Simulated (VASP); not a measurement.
HoAlTe3:

```
Ho Al Te
1.0
     6.34539    0.00000    0.00000
    -3.17270    5.49527    0.00000
     0.00000    0.00000    5.40949
Ho Al Te
1 1 3
Direct
  0.00000 0.00000 0.00000
  0.00000 0.00000 0.50000
  0.50000 0.00000 0.50000
  0.00000 0.50000 0.50000
  0.50000 0.50000 0.50000
```

The cell was generated, and may not be a known phase.

```yaml
Program: VASP 6.6.1
Task: relaxation of cell and atoms
Functional: PBE
Potentials_or_basis: VASP PAW PBE potentials, release 64 (Ho_3, Al, Te), 4f in core
Cutoff: 500 eV
k_mesh: 6 × 6 × 8
Occupations: gaussian, width 0.1 eV
Spin: no spin polarisation
```

At the start: pressure -0.1 GPa; volume 37.73 Å³/atom.

Task: How do energy, volume and symmetry change on relaxing?

Result: Over 4 steps the energy falls by 2.7 meV/atom and the volume is 37.75 Å³/atom (+0.1 %); space group P6/mmm (No. 191, to 0.1 Å) before and after.

The path:
```csv
step,energy change (eV),largest force (eV/Å),pressure (GPa),volume (Å³)
1,0.0000,0.0000,-0.10,188.63
2,-0.0131,0.0000,0.15,187.93
3,-0.0134,0.0000,0.12,188.01
4,-0.0136,0.0000,0.00,188.73
```

Final structure:
```xyz
5
Lattice="6.3064 0.0000 0.0000 -3.1532 5.4615 0.0000 0.0000 0.0000 5.4798" Properties=species:S:1:pos:R:3 pbc="T T T"
Ho    0.0000    0.0000    0.0000
Al    0.0000    0.0000    2.7399
Te    0.0000    5.4615    2.7399
Te    4.7298    2.7307    2.7399
Te    1.5766    2.7307    2.7399
```

The PBE cell relaxation behind this (5 atoms in its input) took 4 min of wall time on one MPI rank of Intel Xeon 6975P-C (Granite Rapids). Command: `mpirun -np 1 vasp_std > vasp.out`. The host was shared, so the time is rough.
